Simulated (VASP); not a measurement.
# CdBi2As4 (I-4) in VASP: relaxation of the atoms with PBE

Aim: the relaxation of the atoms of CdBi2As4 with PBE.

Everything below comes from runs of VASP 6.6.1. Logs are shortened: lines on timing, memory, paths and dates and some standing lists are left out, and cuts for length are marked.

### 1 The cell of the first run

Symmetry: I-4, No. 82, tetragonal system. Conventional cell: a = 5.810 Å, b = 5.810 Å, c = 11.611 Å, α = 90.00°, β = 90.00°, γ = 90.00°. Cd (site symmetry -4) has 4 As at 2.55 Å within 3.4 Å. Within 3.4 Å of Bi (site symmetry -4) lie 4 As at 2.55 Å. Bi (site symmetry -4) has 4 As at 2.55 Å within 3.4 Å. As (site symmetry 1) has 2 Bi at 2.55 Å and 1 Cd at 2.55 Å within 3.4 Å.

### 2 Relaxation of the atoms, PBE

Contents of INCAR:

```
ALGO = Normal
EDIFF = 1E-6
EDIFFG = -0.01
ENCUT = 520
GGA = PE
IBRION = 2
ISIF = 2
ISMEAR = 1
KPAR = 4
LASPH = True
LCHARG = False
LREAL = False
LWAVE = False
NELM = 80
NSW = 100
PREC = Accurate
SIGMA = 0.0216
```

Contents of KPOINTS:

```
k-points
0
Gamma
  5 5 5
```

Contents of POSCAR:

```
CdBi2As4
1.0
    0.0000000000      5.8095410000      0.0000000000
    5.8095410000      0.0000000000      0.0000000000
    2.9047700000      2.9047700000     -5.8053270000
Cd Bi As
1 2 4
Direct
    0.0000000000      0.0000000000      0.0000000000
    0.5000000000      0.5000000000      0.0000000000
    0.7500000000      0.2500000000      0.5000000000
    0.3700000000      0.3900000000      0.7400000000
    0.6100000000      0.1100000000      0.2600000000
    0.8900000000      0.8700000000      0.7400000000
    0.1300000000      0.6300000000      0.2600000000
```

Potentials or basis: VASP PAW PBE potentials, release 64 (Cd, Bi_d, As).

On the command line:

```sh
$ cat potpaw_PBE.64/Cd/POTCAR potpaw_PBE.64/Bi_d/POTCAR potpaw_PBE.64/As/POTCAR > POTCAR
$ mpirun -np 4 vasp_std > vasp.out
```

OUTCAR:

```text
EDIFF = 1E-6
   EDIFFG = -0.01
   ENCUT = 520
   GGA = PE
   IBRION = 2
   ISIF = 2
   ISMEAR = 1
   LASPH = True
   LREAL = False
   NELM = 80
   NSW = 100
   PREC = Accurate

 ion  position               nearest neighbor table
   1  0.000  0.000  0.000-   6 2.55   7 2.55   5 2.55   4 2.55
   2  0.500  0.500  0.000-   4 2.55   7 2.55   5 2.55   6 2.55
   3  0.750  0.250  0.500-   5 2.55   4 2.55   6 2.55   7 2.55
   4  0.370  0.390  0.740-   2 2.55   1 2.55   3 2.55
   5  0.610  0.110  0.260-   1 2.55   2 2.55   3 2.55
   6  0.890  0.870  0.740-   1 2.55   2 2.55   3 2.55
   7  0.130  0.630  0.260-   1 2.55   2 2.55   3 2.55

  LATTYP: Found a body centered tetragonal cell.
 ALAT       =     5.8095410000
 C/A-ratio  =     1.9985492830

  Lattice vectors:

 A1 = (  -2.9047700000,   2.9047710000,   5.8053270000)
 A2 = (   2.9047710000,  -2.9047700000,   5.8053270000)
 A3 = (   2.9047700000,   2.9047700000,  -5.8053270000)

Analysis of symmetry for initial positions (statically):
=====================================================================
 Subroutine PRICEL returns:
 Original cell was already a primitive cell.

 Routine SETGRP: Setting up the symmetry group for a
 body centered tetragonal supercell.

 Subroutine GETGRP returns: Found  4 space group operations
 (whereof  4 operations were pure point group operations)
 out of a pool of 16 trial point group operations.

The static configuration has the point symmetry S_4 .

Analysis of symmetry for dynamics (positions and initial velocities):
=====================================================================
 Subroutine PRICEL returns:
 Original cell was already a primitive cell.

 Routine SETGRP: Setting up the symmetry group for a
 body centered tetragonal supercell.

 Subroutine GETGRP returns: Found  4 space group operations
 (whereof  4 operations were pure point group operations)
 out of a pool of 16 trial point group operations.

The dynamic configuration has the point symmetry S_4 .

 Subroutine INISYM returns: Found  4 space group operations
 (whereof  4 operations are pure point group operations),
 and found     1 'primitive' translations

----------------------------------------------------------------------------------------

                                     Primitive cell

  volume of cell :     195.9342

  direct lattice vectors                    reciprocal lattice vectors
     0.000000000  5.809541000  0.000000000     0.000000000  0.172130638  0.086127778
     5.809541000  0.000000000  0.000000000     0.172130638  0.000000000  0.086127778
[... 98 lines left out ...]
   ISYM   =      2    0-nonsym 1-usesym 2-fastsym
   POTIM  = 0.5000    time-step for ionic-motion
   TEBEG  =    0.0;   TEEND  =   0.0 temperature during run
   PSTRESS=    0.0 pullay stress
   NELECT =      62.0000    total number of electrons
   NUPDOWN=      -1.0000    fix difference up-down
   EMIN   =  10.00;   EMAX   =-10.00  energy-range for DOS
   EFERMI =   0.00;   METHOD = LEGACY
   ISMEAR =     1;   SIGMA  =   0.02  broadening in eV -4-tet -1-fermi 0-gaus
   EFERMI_NEDOS =   21; number of points for ismear=-14 and -15
   IALGO  =     38    algorithm
   IMIX   =      4    mixing-type and parameters
     AMIX     =   0.40;   BMIX     =  1.00
     AMIX_MAG =   1.60;   BMIX_MAG =  1.00
  volume/ion in A,a.u.               =      27.99       188.89
  Fermi-wavevector in a.u.,A,eV,Ry     =   1.115583  2.108146 16.932801  1.244526
  Thomas-Fermi vector in A             =   2.252189
   LORBIT       =      0    0 simple, 1 ext, 2 COOP (PROOUT), +10 PAW based schemes
   GGA     = PE    functional components
   LHFCALC =     F    Hartree Fock is set to
   AEXX    =    0.0000 exact exchange contribution
   IVDW    =     0    specifies the selected vdW correction
   LEPSILON=     F    determine dielectric tensor
   LRPA    =     F    only Hartree local field effects (RPA)
 conjugate gradient relaxation of ions
 non-spin polarized calculation
 Methfessel and Paxton  Order N= 1 SIGMA  =   0.02
  energy-cutoff  :      520.00
  volume of cell :      195.93
 maximum number of plane-waves:      5293
 NGX is ok and might be reduce to    48

--------------------------------------- Ionic step        1  -------------------------------------------

 number of electron      62.0000004 magnetization

 Free energy of the ion-electron system (eV)
  ---------------------------------------------------
  ext. energy  EPLUGINS =         0.00000000
  ---------------------------------------------------
  free energy    TOTEN  =       -23.63244715 eV

  energy without entropy =      -23.63234966  energy(sigma->0) =      -23.63241465

------------------------ aborting loop because EDIFF is reached ----------------------------------------

  FORCE on cell =-STRESS in cart. coord.  units (eV):
  Direction    XX          YY          ZZ          XY          YZ          ZX
  --------------------------------------------------------------------------------------
  -------------------------------------------------------------------------------------
  Total       15.7859617     15.7859617     14.5646531      0.0000014      0.0000013      0.0000013
  in kB      129.0836676    129.0836676    119.0968837      0.0000114      0.0000103      0.0000103
  external PRESSURE =     125.7547396 kB  Pullay stress =       0.0000000 kB
[... 104 lines left out ...]
  FREE ENERGIE OF THE ION-ELECTRON SYSTEM (eV)
  ---------------------------------------------------
  free  energy   TOTEN  =       -25.7189810285 eV

  energy  without entropy=      -25.7186927186  energy(sigma->0) =      -25.71888493

[... ionic steps 4 to 12 ...]

--------------------------------------- Ionic step       13  -------------------------------------------

 number of electron      62.0000004 magnetization

------------------------ aborting loop because EDIFF is reached ----------------------------------------
[... 77 lines left out ...]
--------------------------------------- Ionic step       15  -------------------------------------------

 number of electron      62.0000004 magnetization

 Free energy of the ion-electron system (eV)
  ---------------------------------------------------
  ext. energy  EPLUGINS =         0.00000000
  ---------------------------------------------------
  free energy    TOTEN  =       -26.05179883 eV

  energy without entropy =      -26.05146148  energy(sigma->0) =      -26.05168638

 E-fermi :   4.1930     XC(G=0):  -9.4468

 val. band max:        4.1926805165   @ k =   0.2000   0.2000   0.0000
 cond. band min:       4.1996626572   @ k =  -0.4000   0.4000   0.0000
 fundamental gap:      0.0069821408
 Fermi energy:         4.1930277037

 k-point     1 :       0.0000    0.0000    0.0000
  band No.  band energies     occupation
      1     -18.5601      2.00000
      2     -18.5418      2.00000
      3     -18.5418      2.00000
      4     -18.5410      2.00000
      5     -18.5243      2.00000
      6     -18.5214      2.00000
[... 863 lines left out ...]
  FREE ENERGIE OF THE ION-ELECTRON SYSTEM (eV)
  ---------------------------------------------------
  free  energy   TOTEN  =       -26.0517988316 eV

  energy  without entropy=      -26.0514614772  energy(sigma->0) =      -26.05168638

 reached required accuracy - stopping structural energy minimisation
```

OSZICAR:

```text
N       E                     dE             d eps       ncg     rms          rms(c)
DAV:   1     0.584529032683E+03    0.58453E+03   -0.29661E+04  1554   0.166E+03
DAV:   2     0.405366679941E+02   -0.54399E+03   -0.52954E+03  1595   0.430E+02
DAV:   3    -0.218351715232E+02   -0.62372E+02   -0.60849E+02  1880   0.157E+02
[... 126 lines left out ...]
       N       E                     dE             d eps       ncg     rms          rms(c)
DAV:   1    -0.260517212250E+02   -0.26834E-04   -0.13475E-02  1554   0.363E-01    0.271E-02
DAV:   2    -0.260517999191E+02   -0.78694E-04   -0.84275E-04  1807   0.988E-02    0.938E-03
DAV:   3    -0.260517994695E+02    0.44956E-06   -0.17604E-05  1747   0.241E-02    0.551E-03
DAV:   4    -0.260517988316E+02    0.63790E-06   -0.22014E-06  1356   0.104E-02
  15 F= -.26051799E+02 E0= -.26051686E+02  d E =-.104553E-03
```

CONTCAR:

```text
CdBi2As4
   1.00000000000000
     0.0000000000000000    5.8095410000000003    0.0000000000000000
     5.8095410000000003    0.0000000000000000    0.0000000000000000
     2.9047700000000001    2.9047700000000001   -5.8053270000000001
  Cd              Bi              As
     1     2     4
Direct
     0.0000000000000000    0.0000000000000000    1.0000000000000000
     0.5000000000000000    0.5000000000000000    1.0000000000000000
     0.7500000000000000    0.2500000000000000    0.5000000000000000
     0.3120664836431377    0.4740110500723873    0.6991087504356126
     0.5259889499276126    0.0111752340787504    0.3008912495643873
     0.9888247659212495    0.8268801994920001    0.6991087504356126
     0.1731198005080001    0.6879335163568623    0.3008912495643873

  0.00000000E+00  0.00000000E+00  0.00000000E+00
  0.00000000E+00  0.00000000E+00  0.00000000E+00
  0.00000000E+00  0.00000000E+00  0.00000000E+00
  0.00000000E+00  0.00000000E+00  0.00000000E+00
  0.00000000E+00  0.00000000E+00  0.00000000E+00
  0.00000000E+00  0.00000000E+00  0.00000000E+00
  0.00000000E+00  0.00000000E+00  0.00000000E+00
```

It took 6.5 min on 4 MPI ranks of Intel Xeon Platinum 8259CL at 2.50GHz (Skylake/Cascade Lake), shared host; peak memory 0.46 GiB.

Results:

```
Free energy                  : -26.0518 eV
Energy gained by relaxing    : 345.6 meV/atom
Ionic steps                  : 15
Pressure after relaxing      : -0.5 GPa
Largest force after relaxing : 0.006 eV/Å
Band gap on the k mesh       : zero (bands 31 and 32 overlap by 1.00 eV)
```

Forces in eV/Å, atoms in the order of the input:
```
Cd   0.000  0.000  0.000
Bi   0.000  0.000  0.000
Bi   0.000  0.000  0.000
As   0.005 -0.003  0.002
As  -0.003 -0.005 -0.002
As  -0.005  0.003  0.002
As   0.003  0.005 -0.002
```

The path:
| step | energy change (eV) | largest force (eV/Å) | pressure (GPa) |
| --- | --- | --- | --- |
| 1 | 0.0000 | 2.2610 | 12.58 |
| 2 | -0.8465 | 1.6549 | 9.47 |
| 3 | -2.0865 | 0.8271 | 2.04 |
| 4 | -2.2571 | 0.6479 | 0.08 |
| 5 | -2.2750 | 0.5837 | -0.61 |
| 6 | -2.2760 | 0.5896 | -0.52 |
| 7 | -2.3722 | 0.3109 | -0.70 |
| 8 | -2.3978 | 0.1859 | -0.70 |
| 9 | -2.3640 | 0.3913 | -0.48 |
| 10 | -2.4014 | 0.1654 | -0.68 |
| 11 | -2.4111 | 0.1039 | -0.62 |
| 12 | -2.4183 | 0.0425 | -0.46 |
| 13 | -2.4191 | 0.0220 | -0.45 |
| 14 | -2.4192 | 0.0153 | -0.44 |
| 15 | -2.4194 | 0.0061 | -0.46 |

Final structure:
```
Cd Bi As
1.0
     0.00000    5.80954    0.00000
     5.80954    0.00000    0.00000
     2.90477    2.90477   -5.80533
Cd Bi As
1 2 4
Direct
  0.00000 0.00000 0.00000
  0.50000 0.50000 0.00000
  0.75000 0.25000 0.50000
  0.31207 0.47401 0.69911
  0.52599 0.01118 0.30089
  0.98882 0.82688 0.69911
  0.17312 0.68793 0.30089
```

Caveat: spin-orbit coupling is left out, which moves the levels of the heavy elements.
